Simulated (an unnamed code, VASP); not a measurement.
**One calculation of Na5H, two programs**

```
Na H
1.0
     5.33263    0.00000    0.00000
    -2.66632    4.61820    0.00000
     0.00000    0.00000    4.33404
Na H
5 1
Cartesian
  -1.3332 2.3091 2.1670
  0.0000 3.0788 0.0000
  2.6663 1.5394 0.0000
  2.6663 0.0000 2.1670
  1.3332 2.3091 2.1670
  0.0000 0.0000 0.0000
```

Change from the starting cell: species swapped into the TbCu5 type (P6/mmm, No. 191).

Alike in both runs: task relaxation of cell and atoms; functional PBE; k mesh 6 × 6 × 4; occupations gaussian, width 0.1 eV; no spin polarisation.

|  | VASP | unnamed code |
| --- | --- | --- |
| version | VASP 6.6.1 | unnamed code |
| potentials or method | VASP PAW PBE potentials, release 64 (Na_pv, H), cutoff 600 eV | scalar-relativistic, plane waves, PAW |
| valence electrons in the cell | 36 | 46 |

The unnamed code gave:

| Item | Value |
| --- | --- |
| gap on the k mesh at the Fermi level, each at its own relaxed structure (eV) | none |
| relaxed volume (Å³/atom) | 37.72 |
| relaxed cell length with the largest relative difference (Å) | 6.592 |

Estimate VASP's values.

gap on the k mesh at the Fermi level, each at its own relaxed structure (eV): none; relaxed volume (Å³/atom): 36.74; relaxed cell length with the largest relative difference (Å): 6.446.

A gap of «none» marks a metal or a gap that the smearing closes. VASP's potentials hold 36 valence electrons a cell and the unnamed code's 46, so a difference there can come from the potentials and not from the codes.

The k mesh is coarse, so the values compare programs but aren't converged. Noted on VASP's run: the volume moved by over 15 %.

Run times:

|  | VASP | unnamed code |
| --- | --- | --- |
| wall time | not given | 38 s |
| run on | 1 core | 1 thread |
| processor | Intel Xeon 6975P-C (Granite Rapids) | Intel Xeon at 2.6 GHz (Ice Lake) |
| launch command | `mpirun -np 1 vasp_std > vasp.out` | `dft run input.yaml --threads 1 --pin off --max-ram 2560MiB --backend cpu --events-out ev --progress --plain --runs-dir out` |

Each run was timed once on a host shared with other jobs, which can slow it. The unnamed code's time covers its whole relaxation, of 13 steps. The unnamed code was a development build. These times show the scale of the cost.
